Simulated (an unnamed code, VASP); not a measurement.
## Two plane-wave programs on Ta4Cu

```xyz
5
Lattice="-2.9083 2.9083 2.9083 2.9083 -2.9083 2.9083 2.9083 2.9083 -2.9083" Properties=species:S:1:pos:R:3 pbc="T T T"
Ta    1.4542    1.4542   -1.4542
Ta    1.4542   -1.4542    1.4542
Ta   -1.4542    1.4542    1.4542
Ta    1.4542    1.4542    1.4542
Cu    0.0000    0.0000    0.0000
```

Change from the starting cell: species swapped into the MnGa4 type (Im-3m, No. 229).

Alike in both runs: task relaxation of cell and atoms; functional PBE; k mesh 10 × 10 × 10; occupations gaussian, width 0.1 eV; no spin polarisation.

|  | VASP | unnamed code |
| --- | --- | --- |
| version | VASP 6.6.1 | unnamed code |
| potentials or method | VASP PAW PBE potentials, release 64 (Ta_pv, Cu) | scalar-relativistic, plane waves, PAW |
| plane-wave cutoff (eV) | 600 | 420 |
| valence electrons in the cell | 55 | 71 |

|  | VASP | unnamed code | unnamed code less VASP |
| --- | --- | --- | --- |
| gap on the k mesh at the Fermi level, each at its own relaxed structure (eV) | none | none | - |
| relaxed volume (Å³/atom) | 19.70 | 19.69 | -0.005 |
| relaxed length of the cell vector where the two differ most in proportion (Å) | 5.039 | 5.039 | -0.0004 |

A gap of «none» marks a metal or a gap that the smearing closes. VASP's potentials hold 55 valence electrons a cell and the unnamed code's 71, so a difference there can come from the potentials and not from the codes.

Spin-orbit coupling is off throughout.

Run times:

|  | VASP | unnamed code |
| --- | --- | --- |
| wall time | not given | 42 s |
| run on | 1 core | 1 thread |
| processor | Intel Xeon 6975P-C (Granite Rapids) | Arm Neoverse V2 |
| launch command | `mpirun -np 1 vasp_std > vasp.out` | `dft run input.yaml --threads 1 --pin off --max-ram 2560MiB --backend cpu --events-out ev --progress --plain --runs-dir out` |

Each run was timed once on a shared host, so it is rough. The unnamed code's time covers its whole relaxation, of 4 steps. The unnamed code was a development build. These times show the scale of the cost.
